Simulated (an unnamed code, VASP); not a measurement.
# One calculation of Te2Mo, two programs

```
Te Mo
1.0
     3.51820    0.00000    0.00000
    -1.75910    3.04685    0.00000
     0.00000    0.00000   13.97360
Te Mo
4 2
Direct
  0.33333 0.66667 0.62100
  0.66667 0.33333 0.12100
  0.33333 0.66667 0.87900
  0.66667 0.33333 0.37900
  0.33333 0.66667 0.25000
  0.66667 0.33333 0.75000
```

Alike in both runs: task relaxation of cell and atoms; functional LDA; k mesh 6 × 6 × 2; no spin polarisation.

|  | VASP | unnamed code |
| --- | --- | --- |
| version | VASP 6.6.1 | unnamed code |
| potentials or method | VASP PAW LDA potentials, release 64 (Te, Mo_sv) | PAW with the unnamed code's default frozen-core files, scalar-relativistic |
| plane-wave cutoff (eV) | 600 | 420 |
| occupations | gaussian, width 0.01 eV | fixed |
| valence electrons in the cell | 52 | 92 |

```csv
,VASP,unnamed code,unnamed code less VASP
"gap on the k mesh at the Fermi level, each at its own relaxed structure (eV)",0.75,0.76,+0.012
relaxed volume (Å³/atom),23.98,23.96,-0.019
relaxed length of the cell vector where the two differ most in proportion (Å),3.475,3.473,-0.0015
```

LDA's correlation is that of Perdew and Zunger in VASP and of Perdew and Wang (1992) in the unnamed code. VASP's potentials hold 52 valence electrons a cell and the unnamed code's 92, so a difference there can come from the potentials and not from the codes.

Spin-orbit coupling is off throughout.

Time and hardware:

|  | VASP | unnamed code |
| --- | --- | --- |
| wall time | not given | 21 s |
| run on | 1 core | 2 threads |
| processor | Intel Xeon Platinum 8488C (Sapphire Rapids) | Arm Neoverse V1 |
| launch command | `mpirun -np 1 vasp_std > vasp.out` | `dft run input.yaml --threads 2 --pin off --max-ram 6144MiB --backend cpu --events-out ev --progress --plain --runs-dir out` |

Each time is that of a single run on a host shared with other jobs, which can slow it. The unnamed code's time covers its whole relaxation, of 7 steps. The unnamed code was a development build. These times show the scale of the cost.
